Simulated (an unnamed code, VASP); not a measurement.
**Two plane-wave programs on Ga3Sb**

```
CELL_PARAMETERS angstrom
-2.16630 2.23550 4.78378
2.17681 -2.15945 4.75405
2.13162 2.12477 -4.74929
ATOMIC_POSITIONS crystal
Ga 0.73349 0.24705 0.48655
Ga 0.27834 0.74675 0.53601
Ga 0.52464 0.50643 0.04302
Sb 0.99214 0.02016 0.99531
```

Change from the starting cell: kmesh displaced: [2, 2, 2] Gamma-centred.

Alike in both runs: task single point; functional PBEsol; k mesh 2 × 2 × 2; occupations gaussian, width 0.1 eV; no spin polarisation.

```csv
,VASP,unnamed code
version,VASP 6.6.1,unnamed code
potentials or method,"VASP PAW PBE potentials, release 64 (Ga_d, Sb), cutoff 520 eV","scalar-relativistic, plane waves, PAW"
valence electrons in the cell,44,54
```

The unnamed code gave:

| Quantity | Value |
| --- | --- |
| gap on the k mesh at the Fermi level (eV) | none |
| pressure (GPa) | 2.2 |
| traceless stress, the component that is largest in VASP (GPa) | -8.99 |
| rms of the force components (eV/Å) | 0.164 |

Q: What did VASP give for the same quantities?

A: gap on the k mesh at the Fermi level (eV): none; pressure (GPa): 2.3; traceless stress, the component that is largest in VASP (GPa): -9.05; rms of the force components (eV/Å): 0.162.

VASP's potentials were made for PBE, not for PBEsol. Atom by atom the forces differ by 0.003 eV/Å (rms over components). A gap of «none» marks a metal or a gap that the smearing closes. VASP's potentials hold 44 valence electrons a cell and the unnamed code's 54, so a difference there can come from the potentials and not from the codes.

The k mesh is coarse, so the values compare programs but aren't converged. Spin-orbit coupling is off throughout.

Run times:

- unnamed code: 1.9 s of wall time on 1 thread of an Intel Xeon Platinum 8488C (Sapphire Rapids), started by `dft run input.yaml --threads 1 --pin off --max-ram 2560MiB --backend cpu --events-out ev --progress --plain --runs-dir out`.

Each run was timed once on a host shared with other jobs, which can slow it. A run may also have computed things that aren't shown. The unnamed code was a development build. These times show the scale of the cost.
